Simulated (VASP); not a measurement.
# Ge2Sb2Se (R-3m) in VASP: single point with PBE

Aim: the single point of Ge2Sb2Se with PBE.

Program: VASP 6.6.1. These are calculated values, not measurements. Logs are shortened: lines on timing, memory, paths and dates and some standing lists are left out, and cuts for length are marked.

## 1. The cell of the first run

It takes space group R-3m (No. 166, trigonal). Conventional cell: a = 5.233 Å, b = 5.233 Å, c = 14.657 Å, α = 90.00°, β = 90.00°, γ = 120.00°. Ge (site symmetry 3m) has 7 Sb at 2.94 to 3.59 Å and 4 Ge at 3.01 to 3.56 Å and 3 Se at 3.16 Å within 3.9 Å. Within 3.8 Å of Sb (site symmetry 3m) lie 4 Se at 2.88 to 3.62 Å and 7 Ge at 2.94 to 3.59 Å and 3 Sb at 3.15 Å. Se (site symmetry -3m) has 8 Sb at 2.88 to 3.62 Å and 6 Ge at 3.16 Å within 3.8 Å.

The cell was generated, and may not be a known phase.

## 2. Single point, PBE

The input, INCAR:

```
SYSTEM = Ge2Sb2Se
ALGO = Normal ; EDIFF = 1E-6
ENCUT = 500 ; GGA = PE
GGA_COMPAT = .FALSE. ; ISIF = 2
ISMEAR = 0 ; LASPH = .TRUE.
LCHARG = .FALSE. ; LREAL = .FALSE.
LWAVE = .FALSE. ; NBANDS = 30
NELM = 120 ; PREC = Accurate
SIGMA = 0.15
```

The input, KPOINTS:

```
k-points
0
G
  3 3 3
  0 0 0
```

The input, POSCAR:

```
Ge2Sb2Se
1.0
    2.6162597519      1.5104982721      4.8858327082
   -2.6162597519      1.5104982721      4.8858327082
    0.0000000000     -3.0209965441      4.8858327082
Ge Sb Se
2 2 1
Direct
    0.1025900068      0.1025900068      0.1025900068
    0.8974099932      0.8974099932      0.8974099932
    0.6967984211      0.6967984211      0.6967984211
    0.3032015789      0.3032015789      0.3032015789
    0.5000000000      0.5000000000      0.5000000000
```

Potentials or basis: VASP PAW PBE potentials, release 64 (Ge_d, Sb, Se).

Command:

```bash
$ cat potpaw_PBE.64/Ge_d/POTCAR potpaw_PBE.64/Sb/POTCAR potpaw_PBE.64/Se/POTCAR > POTCAR
$ mpirun -np 1 vasp_std > vasp.out
```

OUTCAR:

```text
SYSTEM = Ge2Sb2Se
   EDIFF = 1E-6
   ENCUT = 500
   GGA = PE
   ISIF = 2
   ISMEAR = 0
   LASPH = .TRUE.
   LREAL = .FALSE.
   NELM = 120
   PREC = Accurate

 ion  position               nearest neighbor table
   1  0.103  0.103  0.103-   4 2.94   3 3.20   3 3.20   3 3.20
   2  0.897  0.897  0.897-   3 2.94   4 3.20   4 3.20   4 3.20
   3  0.697  0.697  0.697-   5 2.88   2 2.94   4 3.15   4 3.15   4 3.15   1 3.20   1 3.20   1 3.20

   4  0.303  0.303  0.303-   5 2.88   1 2.94   3 3.15   3 3.15   3 3.15   2 3.20   2 3.20   2 3.20

   5  0.500  0.500  0.500-   3 2.88   4 2.88

  LATTYP: Found a trigonal (rhomboedric) cell.
 ALAT       =     5.7443695365
 COS(alpha) =     0.5851348300

  Lattice vectors:

 A1 = (   2.6162597519,   1.5104982721,   4.8858327082)
 A2 = (  -2.6162597519,   1.5104982721,   4.8858327082)
 A3 = (   0.0000000000,  -3.0209965441,   4.8858327082)

Analysis of symmetry for initial positions (statically):
=====================================================================
 Subroutine PRICEL returns:
 Original cell was already a primitive cell.

 Routine SETGRP: Setting up the symmetry group for a
 trigonal (rhombohedral) supercell.

 Subroutine GETGRP returns: Found 12 space group operations
 (whereof 12 operations were pure point group operations)
 out of a pool of 12 trial point group operations.

The static configuration has the point symmetry D_3d.

Analysis of symmetry for dynamics (positions and initial velocities):
=====================================================================
 Subroutine PRICEL returns:
 Original cell was already a primitive cell.

 Routine SETGRP: Setting up the symmetry group for a
 trigonal (rhombohedral) supercell.

 Subroutine GETGRP returns: Found 12 space group operations
 (whereof 12 operations were pure point group operations)
 out of a pool of 12 trial point group operations.

The dynamic configuration has the point symmetry D_3d.

 Subroutine INISYM returns: Found 12 space group operations
 (whereof 12 operations are pure point group operations),
 and found     1 'primitive' translations

----------------------------------------------------------------------------------------

                                     Primitive cell

  volume of cell :     115.8486

[... 74 lines left out ...]
   NELM   =    120;   NELMIN=  2; NELMDL= -5     # of ELM steps
   EDIFF  = 0.1E-05   stopping-criterion for ELM
   LREAL  =      F    real-space projection
   EDIFFG = 0.1E-04   stopping-criterion for IOM
   NSW    =      0    number of steps for IOM
   IBRION =     -1    ionic relax: 0-MD 1-quasi-New 2-CG
   NFREE  =      0    steps in history (QN), initial steepest desc. (CG)
   ISIF   =      2    stress and relaxation
   ISYM   =      2    0-nonsym 1-usesym 2-fastsym
   POTIM  = 0.5000    time-step for ionic-motion
   TEBEG  =    0.0;   TEEND  =   0.0 temperature during run
   PSTRESS=    0.0 pullay stress
   NELECT =      44.0000    total number of electrons
   NUPDOWN=      -1.0000    fix difference up-down
   EMIN   =  10.00;   EMAX   =-10.00  energy-range for DOS
   EFERMI =   0.00;   METHOD = LEGACY
   ISMEAR =     0;   SIGMA  =   0.15  broadening in eV -4-tet -1-fermi 0-gaus
   EFERMI_NEDOS =   21; number of points for ismear=-14 and -15
   IALGO  =     38    algorithm
   IMIX   =      4    mixing-type and parameters
     AMIX     =   0.40;   BMIX     =  1.00
     AMIX_MAG =   1.60;   BMIX_MAG =  1.00
  volume/ion in A,a.u.               =      23.17       156.36
  Fermi-wavevector in a.u.,A,eV,Ry     =   1.185574  2.240410 19.124161  1.405586
  Thomas-Fermi vector in A             =   2.321765
   LORBIT       =      0    0 simple, 1 ext, 2 COOP (PROOUT), +10 PAW based schemes
   GGA     = PE    functional components
   LHFCALC =     F    Hartree Fock is set to
   AEXX    =    0.0000 exact exchange contribution
   IVDW    =     0    specifies the selected vdW correction
   LEPSILON=     F    determine dielectric tensor
   LRPA    =     F    only Hartree local field effects (RPA)
 non-spin polarized calculation
 Gauss-broadening in eV      SIGMA  =   0.15
  energy-cutoff  :      500.00
  volume of cell :      115.85
 maximum number of plane-waves:      2973
 NGX is ok and might be reduce to    42

 number of electron      43.9999987 magnetization

 Free energy of the ion-electron system (eV)
  ---------------------------------------------------
  ext. energy  EPLUGINS =         0.00000000
  ---------------------------------------------------
  free energy    TOTEN  =       -19.46601517 eV

  energy without entropy =      -19.43909250  energy(sigma->0) =      -19.45255384

 E-fermi :   7.0171     XC(G=0): -10.4803

 val. band max:        6.9624929130   @ k =  -0.3333   0.3333   0.0000
 cond. band min:       7.1334644782   @ k =  -0.3333   0.3333   0.3333
 fundamental gap:      0.1709715652
 Fermi energy:         7.0171194118

 k-point     1 :       0.0000    0.0000    0.0000
  band No.  band energies     occupation
      1     -18.0090      2.00000
      2     -18.0090      2.00000
      3     -18.0063      2.00000
      4     -18.0063      2.00000
      5     -17.9856      2.00000
      6     -17.9755      2.00000
[... 187 lines left out ...]
     29      10.8244      0.00000
     30      11.5801      0.00000

------------------------ aborting loop because EDIFF is reached ----------------------------------------

  FORCE on cell =-STRESS in cart. coord.  units (eV):
  Direction    XX          YY          ZZ          XY          YZ          ZX
  --------------------------------------------------------------------------------------
  -------------------------------------------------------------------------------------
  Total        0.0084725      0.0084725     -0.1064782      0.0000000     -0.0000000      0.0000000
  in kB        0.1171741      0.1171741     -1.4725851      0.0000000     -0.0000000      0.0000000
  external PRESSURE =      -0.4127457 kB  Pullay stress =       0.0000000 kB

 VOLUME and BASIS-vectors are now :
 -----------------------------------------------------------------------------
  energy-cutoff  :      500.00
  volume of cell :      115.85
      direct lattice vectors                 reciprocal lattice vectors
     2.616259752  1.510498272  4.885832708     0.191112522  0.110338866  0.068224467
    -2.616259752  1.510498272  4.885832708    -0.191112522  0.110338866  0.068224467
     0.000000000 -3.020996544  4.885832708     0.000000000 -0.220677732  0.068224467

 POSITION                                       TOTAL-FORCE (eV/Angst)
 -----------------------------------------------------------------------------------
      0.00000      0.00000      1.50371        -0.000000     -0.000000     -0.009375
      0.00000      0.00000     13.15379        -0.000000      0.000000      0.009375
      0.00000      0.00000     10.21332        -0.000000      0.000000      0.020039
      0.00000      0.00000      4.44418        -0.000000     -0.000000     -0.020039
      0.00000      0.00000      7.32875         0.000000     -0.000000     -0.000000
 -----------------------------------------------------------------------------------
    total drift:                               -0.000000      0.000000     -0.000000

  FREE ENERGIE OF THE ION-ELECTRON SYSTEM (eV)
  ---------------------------------------------------
  free  energy   TOTEN  =       -19.4660151745 eV

  energy  without entropy=      -19.4390924987  energy(sigma->0) =      -19.45255384
```

OSZICAR:

```text
N       E                     dE             d eps       ncg     rms          rms(c)
DAV:   1     0.397905142907E+03    0.39791E+03   -0.19326E+04   418   0.265E+03
DAV:   2     0.441442784563E+02   -0.35376E+03   -0.34194E+03   374   0.735E+02
DAV:   3    -0.161937739995E+02   -0.60338E+02   -0.58617E+02   416   0.162E+02
DAV:   4    -0.194929545327E+02   -0.32992E+01   -0.32796E+01   440   0.435E+01
DAV:   5    -0.195681568269E+02   -0.75202E-01   -0.75173E-01   390   0.779E+00    0.438E+00
DAV:   6    -0.194729475320E+02    0.95209E-01   -0.26479E-01   472   0.286E+00    0.262E+00
DAV:   7    -0.194671416200E+02    0.58059E-02   -0.74552E-02   442   0.143E+00    0.867E-01
DAV:   8    -0.194659611950E+02    0.11804E-02   -0.70925E-03   448   0.534E-01    0.145E-01
DAV:   9    -0.194659991399E+02   -0.37945E-04   -0.15102E-03   378   0.210E-01    0.709E-02
DAV:  10    -0.194660105454E+02   -0.11406E-04   -0.17465E-04   434   0.104E-01    0.145E-02
DAV:  11    -0.194660165225E+02   -0.59771E-05   -0.22996E-05   372   0.274E-02    0.683E-03
DAV:  12    -0.194660151600E+02    0.13624E-05   -0.20400E-06   254   0.138E-02    0.203E-03
DAV:  13    -0.194660151745E+02   -0.14528E-07   -0.49350E-07   198   0.795E-03
   1 F= -.19466015E+02 E0= -.19452554E+02  d E =-.269227E-01
```

Wall time 21 s (1 thread of Intel Xeon 8481C, shared host); peak memory 0.25 GiB.

What came out:

- Free energy: -19.4660 eV
- Pressure: 0.0 GPa
- Largest force: 0.020 eV/Å
- Band gap on the k mesh: zero (bands 22 and 23 overlap by 1.27 eV)

Forces on the atoms (eV/Å):
```
Ge   0.000  0.000 -0.009
Ge   0.000  0.000  0.009
Sb   0.000  0.000  0.020
Sb   0.000  0.000 -0.020
Se   0.000  0.000  0.000
```

Stress tensor (GPa, compression positive):
```
 0.01  0.00  0.00
 0.00  0.01  0.00
 0.00  0.00 -0.15
```

Caveat: the k points lie up to 0.48 Å⁻¹ apart, too coarse for converged energies and pressures of a metal; spin-orbit coupling is left out, which moves the levels of the heavy elements.

The gap in the log of VASP goes by the Fermi energy; the results here count the filled bands.